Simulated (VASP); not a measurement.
A run of VASP 6.6.1 is set up as follows.

Contents of INCAR:

```
ALGO = Normal ; DIPOL = 0.5 0.5 0.326
EDIFF = 1E-6 ; EDIFFG = -0.025
ENCUT = 520 ; GGA = PE
IBRION = 2 ; IDIPOL = 3
ISIF = 2 ; ISMEAR = 0
KPAR = 4 ; LASPH = True
LCHARG = False ; LDIPOL = True
LREAL = False ; LWAVE = False
NELM = 60 ; NSW = 36
PREC = Accurate ; SIGMA = 0.1
```

Contents of KPOINTS:

```
k-points
0
Gamma
  6 6 1
```

POSCAR

```
Cu12Cl
1.0
    5.1319544695      0.0000000000      0.0000000000
   -2.5659772347      4.4444029416      0.0000000000
    0.0000000000      0.0000000000     19.6215699677
Cu Cl
12 1
Selective dynamics
Direct
    0.3333333333      0.1666666667      0.2038572860  F F F
    0.3333333333      0.6666666667      0.2038572860  F F F
    0.8333333333      0.1666666667      0.2038572860  F F F
    0.8333333333      0.6666666667      0.2038572860  F F F
    0.1666666667      0.3333333333      0.3088787987  F F F
    0.1666666667      0.8333333333      0.3088787987  F F F
    0.6666666667      0.3333333333      0.3088787987  F F F
    0.6666666667      0.8333333333      0.3088787987  F F F
    0.0000000000      0.0000000000      0.4139103028  F F F
    0.0000000000      0.5000000000      0.4139103028  F F F
    0.5000000000      0.0000000000      0.4139103028  F F F
    0.5000000000      0.5000000000      0.4139103028  F F F
    0.0000000000      0.0000000000      0.5331668151  F F T
```

Potentials or basis: VASP PAW PBE potentials, release 64 (Cu, Cl).

Command:

```bash
$ cat potpaw_PBE.64/Cu/POTCAR potpaw_PBE.64/Cl/POTCAR > POTCAR
$ mpirun -np 4 vasp_std > vasp.out
```

(1) Predict the band gap on the k mesh.

(2) Predict the energy gained by relaxing.

Results:

(1) zero (an odd number of electrons rules out a gap without spin polarisation).

(2) 8.8 meV/atom.

Run time: the PBE relaxation behind this (13 atoms in its input) took 9.4 min of wall time on 4 MPI ranks of Intel Xeon 6975P-C (Granite Rapids). The host was shared, so the time is rough.
